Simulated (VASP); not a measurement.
Input of a VASP 6.6.1 run:

Contents of INCAR:

```
SYSTEM = Ge
ALGO     = Normal         ! electronic algorithm
EDIFF    = 1E-6           ! SCF threshold, eV
EDIFFG   = -0.02          ! ionic threshold
ENCUT    = 520            ! plane-wave cutoff, eV
GGA      = PE             ! functional
IBRION   = 2              ! ionic algorithm
ISIF     = 2              ! what is computed and relaxed
ISMEAR   = -1             ! smearing method
KPAR     = 4            
LASPH    = .TRUE.         ! aspherical terms in the spheres
LCHARG   = .FALSE.        ! write CHGCAR
LREAL    = .FALSE.        ! projectors in reciprocal space
LWAVE    = .FALSE.        ! write WAVECAR
NELM     = 80             ! most SCF steps
NSW      = 80             ! ionic steps
PREC     = Accurate       ! precision mode
SIGMA    = 0.05           ! smearing width, eV
```

The input KPOINTS:

```
k-points
0
G
  6 6 5
  0 0 0
```

POSCAR

```
Ge
1.0
    5.9300000000      0.0000000000      0.0000000000
    0.0000000000      5.9300000000      0.0000000000
    0.0000000000      0.0000000000      6.9800000000
Ge
12
Direct
    0.0750000000      0.0750000000      0.0000000000
    0.4250000000      0.5750000000      0.7500000000
    0.9250000000      0.9250000000      0.5000000000
    0.5750000000      0.4250000000      0.2500000000
    0.1667000000      0.3750000000      0.2500000000
    0.1250000000      0.6667000000      0.0000000000
    0.8333000000      0.6250000000      0.7500000000
    0.8750000000      0.3333000000      0.5000000000
    0.6667000000      0.1250000000      0.0000000000
    0.6250000000      0.8333000000      0.2500000000
    0.3333000000      0.8750000000      0.5000000000
    0.3750000000      0.1667000000      0.7500000000
```

Potentials or basis: VASP PAW PBE potentials, release 64 (Ge_d).

Launch:

```console
$ cat potpaw_PBE.64/Ge_d/POTCAR > POTCAR
$ mpirun -np 4 vasp_std > vasp.out
```

Question: Estimate the energy gained by relaxing.

Answer: 18.7 meV/atom.

Question: Estimate the band gap on the k mesh.

Answer: 0.47 eV.

Stress tensor (GPa, compression positive):
```
3.12 0.00 0.00
0.00 3.12 0.00
0.00 0.00 2.70
```

A k mesh can miss the band edges.

Timing: the PBE relaxation behind this (12 atoms in its input) needed 14 min of wall time on 4 MPI ranks of AMD EPYC 9R45 (Zen 5). The host was shared with other jobs.
